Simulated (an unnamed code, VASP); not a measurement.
# YTl4P in VASP and in the unnamed code

```
Y Tl P
1.0
     0.00000    4.39705    4.39705
     4.39705    0.00000    4.39705
     4.39705    4.39705    0.00000
Y Tl P
1 4 1
Direct
  0.25000 0.25000 0.25000
  0.87488 0.87488 0.87488
  0.87488 0.87488 0.37537
  0.87488 0.37537 0.87488
  0.37537 0.87488 0.87488
  0.50000 0.50000 0.50000
```

Alike in both runs: functional PBE; k mesh 3 × 3 × 3; occupations gaussian, width 0.2 eV; no spin polarisation.

The unnamed code relaxed the structure, and its values are those at the end. VASP's run is a single point on that final structure, the one shown.

|  | VASP | unnamed code |
| --- | --- | --- |
| version | VASP 6.6.1 | unnamed code |
| potentials or method | VASP PAW PBE potentials, release 64 (Y_sv, Tl_d, P) | scalar-relativistic, plane waves, PAW |
| plane-wave cutoff (eV) | 500 | 420 |
| valence electrons in the cell | 68 | 68 |

```tsv
	VASP	unnamed code	unnamed code less VASP
gap on the k mesh at the Fermi level (eV)	none	none	-
pressure (GPa)	0.1	0.1	+0.03
rms of the force components (eV/Å)	0.062	0.062	-0.0002
```

A gap of «none» marks a metal or a gap that the smearing closes.

The k mesh is coarse, so the values compare programs but aren't converged. Spin-orbit coupling is off throughout.

Time and hardware:

|  | VASP | unnamed code |
| --- | --- | --- |
| wall time | not given | 16 s |
| run on | 1 core | 1 thread |
| processor | Intel Xeon 8259CL | Intel Xeon at 2.7 GHz |
| launch command | `mpirun -np 1 vasp_std > vasp.out` | `dft run input.yaml --threads 1 --pin off --max-ram 2560MiB --backend cpu --events-out ev --progress --plain --runs-dir out` |

Each time is that of a single run on a shared host, so it is rough. The unnamed code's time covers its whole relaxation, of 4 steps. The unnamed code was a development build.
